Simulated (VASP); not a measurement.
Wanted: the native input for a VASP 6.6.1 run.

| Item | Value |
| --- | --- |
| Task | relaxation of cell and atoms |
| Functional | PBE |
| Potentials or basis | VASP PAW PBE potentials, release 64 (Al, As) |
| Cutoff | 500 eV |
| k mesh | 8 × 8 × 8 |
| Occupations | gaussian, width 0.02 eV |
| Spin | no spin polarisation |
| Dipole correction | no |
| Further INCAR settings | ALGO = Normal; EDIFF = 1e-07; IBRION = 2; EDIFFG = -0.005; NSW = 100; ISIF = 3 |

The structure of AlAs lies in POSCAR:

```
AlAs
1.0
    0.0000000000      2.8304000000      2.8304000000
    2.8304000000      0.0000000000      2.8304000000
    2.8304000000      2.8304000000      0.0000000000
Al As
1 1
Direct
    0.0000000000      0.0000000000      0.0000000000
    0.7500000000      0.7500000000      0.7500000000
```

The input as run:

INCAR

```
PREC     = Accurate       # precision mode
ENCUT    = 500            # plane-wave cutoff, eV
EDIFF    = 1E-7           # SCF threshold, eV
ISMEAR   = 0              # smearing method
SIGMA    = 0.02           # smearing width, eV
LREAL    = F              # projectors in reciprocal space
LASPH    = T              # aspherical terms in the spheres
NELM     = 120            # most SCF steps
ALGO     = Normal         # electronic algorithm
ISIF     = 3              # what is computed and relaxed
LWAVE    = F              # write WAVECAR
LCHARG   = F              # write CHGCAR
GGA      = PE             # functional
IBRION   = 2              # ionic algorithm
NSW      = 100            # ionic steps
EDIFFG   = -0.005         # ionic threshold
GGA_COMPAT= F            
NELMIN   = 4
```

KPOINTS

```
Automatic mesh
0
Gamma
  8 8 8
```

Potentials or basis: VASP PAW PBE potentials, release 64 (Al, As).

Run with:

```sh
$ cat potpaw_PBE.64/Al/POTCAR potpaw_PBE.64/As/POTCAR > POTCAR
$ mpirun -np 1 vasp_std > vasp.out
```

Results of the run:

```json
{
  "Relaxed volume": "23.55 Å³/atom",
  "Relaxed cell": "a = 4.054 Å, b = 4.054 Å, c = 4.054 Å, α = 60.00°, β = 60.00°, γ = 60.00°",
  "Space group after relaxing (to 0.1 Å)": "F-43m (No. 216)",
  "Energy gained by relaxing": "7.3 meV/atom",
  "Ionic steps": "3",
  "Pressure after relaxing": "0.0 GPa",
  "Band gap on the k mesh": "1.50 eV (least direct gap 1.76 eV)"
}
```

Run time: 40 s on 1 thread of AMD EPYC 7R43 64-Core Processor (Zen 3) (shared host), peak memory 0.13 GiB.
